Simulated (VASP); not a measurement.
Set up this calculation in VASP 6.6.1, as the native input.

| Quantity | Value |
| --- | --- |
| Task | single point |
| Functional | PBE |
| Potentials or basis | VASP PAW PBE potentials, release 64 (Nb_sv, Cu) |
| Cutoff | 600 eV |
| k mesh | 8 × 8 × 8 |
| Occupations | fermi-dirac, width 0.05 eV |
| Spin | no spin polarisation |
| Dipole correction | no |
| Further INCAR settings | ALGO = Normal; EDIFF = 1e-06; NBANDS = 19 |

The structure of NbCu lies in POSCAR:

```
NbCu
1.0
    0.0000000000      2.5622100000      2.4597216000
    2.5622100000      0.0000000000      2.4597216000
    2.5622100000      2.5622100000      0.0000000000
Nb Cu
1 1
Direct
    0.0000000000      0.0000000000      0.0000000000
    0.5000000000      0.5000000000      0.5000000000
```

These files were run (other wordings do the same):

INCAR

```
PREC     = Accurate       # precision mode
ENCUT    = 600            # plane-wave cutoff, eV
EDIFF    = 1E-6           # SCF threshold, eV
ISMEAR   = -1             # smearing method
SIGMA    = 0.05           # smearing width, eV
LREAL    = F              # projectors in reciprocal space
LASPH    = T              # aspherical terms in the spheres
NELM     = 120            # most SCF steps
ALGO     = Normal         # electronic algorithm
ISIF     = 2              # what is computed and relaxed
LWAVE    = F              # write WAVECAR
LCHARG   = F              # write CHGCAR
GGA      = PE             # functional
NBANDS   = 19             # bands
GGA_COMPAT= F
```

KPOINTS

```
regular mesh
0
Gamma
  8 8 8
```

Potentials or basis: VASP PAW PBE potentials, release 64 (Nb_sv, Cu).

Launch:

```bash
$ cat potpaw_PBE.64/Nb_sv/POTCAR potpaw_PBE.64/Cu/POTCAR > POTCAR
$ mpirun -np 1 vasp_std > vasp.out
```

Results of the run:

```
Pressure               : 6.6 GPa
Band gap on the k mesh : zero (bands 12 and 13 overlap by 1.95 eV)
```

Caveat: the stress differs along the axes, from 3 to 13 GPa.

It took 42 s on 1 thread of Intel Xeon 8481C (shared host), peak memory 0.19 GiB.
